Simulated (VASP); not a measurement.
Crystal: CdSe.

```
Cd Se
1.0
     4.60224    0.00000    0.00000
    -2.30112    3.98566    0.00000
     0.00000    0.00000    6.00162
Cd Se
2 2
Direct
  0.33333 0.66667 0.25000
  0.66667 0.33333 0.75000
  0.66667 0.33333 0.25000
  0.33333 0.66667 0.75000
```

Base run:

- Program: VASP 6.6.1
- Functional: PBE
- Potentials or basis: VASP PAW PBE potentials, release 64 (Cd, Se)
- Cutoff: 520 eV
- k mesh: 6 × 6 × 4
- Occupations: gaussian, width 0.01 eV
- Spin: no spin polarisation

Its results: band gap on the k mesh 0.23 eV (least direct gap 0.43 eV); pressure 1.8 GPa.

Q: The run is repeated on the same cell with these changes: functional from PBE to r2SCAN. What comes out?

A: Band gap on the k mesh 0.70 eV (least direct gap 0.90 eV); pressure 0.3 GPa.

Caveats: semilocal functionals underestimate gaps, and a narrow one can read as zero; the PAW data sets were made with another functional, which shifts forces and pressure a little (at least some runs).

A k mesh can miss the band edges.

Wall-clock times with 4 atoms in the input: PBE single point, 53 s; r2SCAN single point, 3.7 min. They ran on one MPI rank of AMD EPYC 7R43 (Zen 3). Launch command: `mpirun -np 1 vasp_std > vasp.out`. The times give a sense of scale, and aren't a controlled comparison. The hosts were shared with other jobs, which can slow a run.
